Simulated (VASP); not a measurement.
# TiSi2 (Cmcm) in VASP: a series of runs

The runs below take TiSi2 through single point, with PBE.

Program: VASP 6.6.1. These are calculated values, not measurements. Logs are shortened: lines on timing, memory, paths and dates and some standing lists are left out, and cuts for length are marked.

## (1) The cell of the first run

Symmetry: Cmcm, No. 63, orthorhombic system. The conventional cell has a = 3.477 Å, b = 13.289 Å, c = 3.622 Å, α = 90.00°, β = 90.00°, γ = 90.00°. Within 3.7 Å of Ti (site symmetry m2m) lie 10 Si at 2.58 to 2.77 Å and 6 Ti at 3.29 to 3.62 Å. Si (site symmetry m2m) has 6 Si at 2.40 to 3.12 Å and 6 Ti at 2.58 to 2.77 Å within 3.2 Å. Within 3.3 Å of Si (site symmetry m2m) lie 8 Si at 2.51 to 3.12 Å and 4 Ti at 2.61 to 2.66 Å.

## (2) Single point, PBE (biaxial strain in the a-b plane: -2.0 %)

The input, INCAR:

```
PREC = Accurate
ENCUT = 520
EDIFF = 1E-6
ISMEAR = 0
SIGMA = 0.1
LREAL = False
LASPH = True
NELM = 100
ALGO = Normal
ISIF = 2
LWAVE = False
LCHARG = False
GGA = PE
NBANDS = 52
```

The input, KPOINTS:

```
Automatic mesh
0
Gamma
  10 4 10
```

The input, POSCAR:

```
TiSi2
1.0
    3.4766556982      0.0000000000      0.0000000000
    0.0000000000     13.2894720291      0.0000000000
    0.0000000000      0.0000000000      3.6221728063
Ti Si
4 8
Direct
    0.5000000000      0.6031810518      0.7500000000
    0.0000000000      0.8968189482      0.2500000000
    0.0000000000      0.1031810518      0.7500000000
    0.5000000000      0.3968189482      0.2500000000
    0.5000000000      0.9408524756      0.7500000000
    0.0000000000      0.5591475244      0.2500000000
    0.0000000000      0.7501718638      0.7500000000
    0.5000000000      0.7498281362      0.2500000000
    0.0000000000      0.4408524756      0.7500000000
    0.5000000000      0.0591475244      0.2500000000
    0.5000000000      0.2501718638      0.7500000000
    0.0000000000      0.2498281362      0.2500000000
```

Potentials or basis: VASP PAW PBE potentials, release 64 (Ti_sv, Si).

The run is started by

```sh
$ cat potpaw_PBE.64/Ti_sv/POTCAR potpaw_PBE.64/Si/POTCAR > POTCAR
$ mpirun -np 1 vasp_std > vasp.out
```

OUTCAR:

```text
PREC = Accurate
   ENCUT = 520
   EDIFF = 1E-6
   ISMEAR = 0
   LREAL = False
   LASPH = True
   NELM = 100
   ISIF = 2
   GGA = PE

 ion  position               nearest neighbor table
   1  0.500  0.603  0.750-   6 2.58   6 2.58   6 2.58   6 2.58   7 2.61   7 2.61   8 2.66   8 2.66
                             9 2.77   9 2.77
   2  0.000  0.897  0.250-   5 2.58   5 2.58   5 2.58   5 2.58   8 2.61   8 2.61   7 2.66   7 2.66
                            10 2.77  10 2.77
   3  0.000  0.103  0.750-  10 2.58  10 2.58  10 2.58  10 2.58  11 2.61  11 2.61  12 2.66  12 2.66
                             5 2.77   5 2.77
   4  0.500  0.397  0.250-   9 2.58   9 2.58   9 2.58   9 2.58  12 2.61  12 2.61  11 2.66  11 2.66
                             6 2.77   6 2.77
   5  0.500  0.941  0.750-  10 2.40  10 2.40   2 2.58   2 2.58   2 2.58   2 2.58   3 2.77   3 2.77
                             7 3.07   7 3.07   8 3.12   8 3.12
   6  0.000  0.559  0.250-   9 2.40   9 2.40   1 2.58   1 2.58   1 2.58   1 2.58   4 2.77   4 2.77
                             8 3.07   8 3.07   7 3.12   7 3.12
   7  0.000  0.750  0.750-   8 2.51   8 2.51   8 2.51   8 2.51   1 2.61   1 2.61   2 2.66   2 2.66
                             5 3.07   5 3.07   6 3.12   6 3.12
   8  0.500  0.750  0.250-   7 2.51   7 2.51   7 2.51   7 2.51   2 2.61   2 2.61   1 2.66   1 2.66
                             6 3.07   6 3.07   5 3.12   5 3.12
   9  0.000  0.441  0.750-   6 2.40   6 2.40   4 2.58   4 2.58   4 2.58   4 2.58   1 2.77   1 2.77
                            11 3.07  11 3.07  12 3.12  12 3.12
  10  0.500  0.059  0.250-   5 2.40   5 2.40   3 2.58   3 2.58   3 2.58   3 2.58   2 2.77   2 2.77
                            12 3.07  12 3.07  11 3.12  11 3.12
  11  0.500  0.250  0.750-  12 2.51  12 2.51  12 2.51  12 2.51   3 2.61   3 2.61   4 2.66   4 2.66
                             9 3.07   9 3.07  10 3.12  10 3.12
  12  0.000  0.250  0.250-  11 2.51  11 2.51  11 2.51  11 2.51   4 2.61   4 2.61   3 2.66   3 2.66
                            10 3.07  10 3.07   9 3.12   9 3.12

  LATTYP: Found a simple orthorhombic cell.
 ALAT       =     3.4766556982
 B/A-ratio  =     1.0418554843
 C/A-ratio  =     3.8224872356

  Lattice vectors:

 A1 = (  -3.4766556982,   0.0000000000,   0.0000000000)
 A2 = (   0.0000000000,   0.0000000000,   3.6221728063)
 A3 = (   0.0000000000,  13.2894720291,   0.0000000000)

Analysis of symmetry for initial positions (statically):
=====================================================================
 Subroutine PRICEL returns following result:

  LATTYP: Found a base centered orthorhombic cell.
 ALAT       =     3.4766556982
 B/A-ratio  =     3.8224872356
 C/A-ratio  =     1.0418554843

  Lattice vectors:

 A1 = (  -1.7383278491,   6.6447360145,   0.0000000000)
 A2 = (  -1.7383278491,  -6.6447360146,   0.0000000000)
[... 165 lines left out ...]
   IMIX   =      4    mixing-type and parameters
     AMIX     =   0.40;   BMIX     =  1.00
     AMIX_MAG =   1.60;   BMIX_MAG =  1.00
  volume/ion in A,a.u.               =      13.95        94.11
  Fermi-wavevector in a.u.,A,eV,Ry     =   1.280045  2.418935 22.293359  1.638516
  Thomas-Fermi vector in A             =   2.412496
   LORBIT       =      0    0 simple, 1 ext, 2 COOP (PROOUT), +10 PAW based schemes
   GGA     = PE    functional components
   LHFCALC =     F    Hartree Fock is set to
   AEXX    =    0.0000 exact exchange contribution
   IVDW    =     0    specifies the selected vdW correction
   LEPSILON=     F    determine dielectric tensor
   LRPA    =     F    only Hartree local field effects (RPA)
 non-spin polarized calculation
 Gauss-broadening in eV      SIGMA  =   0.10
  energy-cutoff  :      520.00
  volume of cell :      167.35
 maximum number of plane-waves:      4553
 NGX is ok and might be reduce to    28

 number of electron      80.0000008 magnetization

 Free energy of the ion-electron system (eV)
  ---------------------------------------------------
  ext. energy  EPLUGINS =         0.00000000
  ---------------------------------------------------
  free energy    TOTEN  =       -81.38398238 eV

  energy without entropy =      -81.36743670  energy(sigma->0) =      -81.37570954

 E-fermi :  10.7462     XC(G=0): -11.7189

 val. band max:       10.7173880910   @ k =   0.0000   0.0000   0.1000
 cond. band min:      10.7518832656   @ k =   0.0000   0.2500   0.1000
 fundamental gap:      0.0344951746
 Fermi energy:        10.7462145320

 k-point     1 :       0.0000    0.0000    0.0000
  band No.  band energies     occupation
      1     -45.9903      2.00000
      2     -45.9901      2.00000
      3     -45.9802      2.00000
      4     -45.9800      2.00000
      5     -22.3423      2.00000
      6     -22.3362      2.00000
[... 1309 lines left out ...]
     51      12.8041      0.00000
     52      12.8041      0.00000

 [... further k-points ...]

------------------------ aborting loop because EDIFF is reached ----------------------------------------

  FORCE on cell =-STRESS in cart. coord.  units (eV):
  Direction    XX          YY          ZZ          XY          YZ          ZX
  --------------------------------------------------------------------------------------
  -------------------------------------------------------------------------------------
  Total        6.0600383      5.7337921     -0.6192540      0.0000000     -0.0000000      0.0000000
  in kB       58.0159457     54.8926183     -5.9284459      0.0000000     -0.0000000      0.0000000
  external PRESSURE =      35.6600393 kB  Pullay stress =       0.0000000 kB

 VOLUME and BASIS-vectors are now :
 -----------------------------------------------------------------------------
  energy-cutoff  :      520.00
  volume of cell :      167.35
      direct lattice vectors                 reciprocal lattice vectors
     3.476655698  0.000000000  0.000000000     0.287632739  0.000000000  0.000000000
     0.000000000 13.289472029  0.000000000     0.000000000  0.075247534  0.000000000
     0.000000000  0.000000000  3.622172806     0.000000000  0.000000000  0.276077386

 POSITION                                       TOTAL-FORCE (eV/Angst)
 -----------------------------------------------------------------------------------
      1.73833      8.01596      2.71663         0.000000     -0.179525     -0.000000
      0.00000     11.91825      0.90554        -0.000000      0.179525     -0.000000
      0.00000      1.37122      2.71663         0.000000     -0.179525     -0.000000
      1.73833      5.27351      0.90554        -0.000000      0.179525      0.000000
      1.73833     12.50343      2.71663        -0.000000     -0.046764      0.000000
      0.00000      7.43078      0.90554        -0.000000      0.046764      0.000000
      0.00000      9.96939      2.71663        -0.000000      0.106729     -0.000000
      1.73833      9.96482      0.90554        -0.000000     -0.106729      0.000000
      0.00000      5.85870      2.71663        -0.000000     -0.046764      0.000000
      1.73833      0.78604      0.90554        -0.000000      0.046764      0.000000
      1.73833      3.32465      2.71663        -0.000000      0.106729      0.000000
      0.00000      3.32008      0.90554        -0.000000     -0.106729      0.000000
 -----------------------------------------------------------------------------------
    total drift:                                0.000000      0.000000     -0.000000

  FREE ENERGIE OF THE ION-ELECTRON SYSTEM (eV)
  ---------------------------------------------------
  free  energy   TOTEN  =       -81.3839823776 eV

  energy  without entropy=      -81.3674367037  energy(sigma->0) =      -81.37570954
```

OSZICAR:

```text
N       E                     dE             d eps       ncg     rms          rms(c)
DAV:   1     0.898334226291E+03    0.89833E+03   -0.36331E+04 11264   0.164E+03
DAV:   2     0.378244068200E+02   -0.86051E+03   -0.83096E+03 11236   0.500E+02
DAV:   3    -0.760838256766E+02   -0.11391E+03   -0.10961E+03 16740   0.156E+02
DAV:   4    -0.882694091666E+02   -0.12186E+02   -0.12060E+02 17088   0.445E+01
DAV:   5    -0.888950947356E+02   -0.62569E+00   -0.62435E+00 16456   0.962E+00    0.273E+01
DAV:   6    -0.827439123673E+02    0.61512E+01   -0.75221E+01 15660   0.465E+01    0.105E+01
DAV:   7    -0.816948916429E+02    0.10490E+01   -0.23841E+01 15212   0.256E+01    0.805E+00
DAV:   8    -0.813735927939E+02    0.32130E+00   -0.24887E+00 15864   0.890E+00    0.130E+00
DAV:   9    -0.813831839982E+02   -0.95912E-02   -0.18334E-01 15848   0.200E+00    0.106E+00
DAV:  10    -0.813847625172E+02   -0.15785E-02   -0.45005E-02 15780   0.119E+00    0.323E-01
DAV:  11    -0.813839643968E+02    0.79812E-03   -0.80414E-03 16092   0.506E-01    0.408E-02
DAV:  12    -0.813839794052E+02   -0.15008E-04   -0.34838E-04 15764   0.886E-02    0.133E-02
DAV:  13    -0.813839822225E+02   -0.28173E-05   -0.17164E-05 16492   0.214E-02    0.560E-03
DAV:  14    -0.813839823776E+02   -0.15517E-06   -0.11615E-06  9556   0.585E-03
   1 F= -.81383982E+02 E0= -.81375710E+02  d E =-.165457E-01
```

stdout:

```text
POSCAR found type information on POSCAR TiSi
 POSCAR found :  2 types and      12 ions
 scaLAPACK will be used
 LDA part: xc-table for (Slater+PW92), standard interpolation
 POSCAR, INCAR and KPOINTS ok, starting setup
 FFT: planning ... GRIDC
 FFT: planning ... GRID_SOFT
 FFT: planning ... GRID
 WAVECAR not read
 entering main loop
```

Wall time 17 min (1 thread of Intel Xeon 6975P-C, shared host); peak memory 0.74 GiB.

Results:

```
Free energy            : -81.3840 eV
Pressure               : 3.6 GPa
Largest force          : 0.180 eV/Å
Band gap on the k mesh : zero (bands 40 and 41 overlap by 1.11 eV)
```

Forces on the atoms (eV/Å):
```
Ti   0.000 -0.180  0.000
Ti   0.000  0.180  0.000
Ti   0.000 -0.180  0.000
Ti   0.000  0.180  0.000
Si   0.000 -0.047  0.000
Si   0.000  0.047  0.000
Si   0.000  0.107  0.000
Si   0.000 -0.107  0.000
Si   0.000 -0.047  0.000
Si   0.000  0.047  0.000
Si   0.000  0.107  0.000
Si   0.000 -0.107  0.000
```

Caveat: the cell differs from its parent crystal (biaxial strain in the a-b plane: -2.0 %); the stress differs along the axes, from -1 to 6 GPa.

(Continued in part 2 of 2.)

The gap in the log of VASP goes by the Fermi energy; the results here count the filled bands.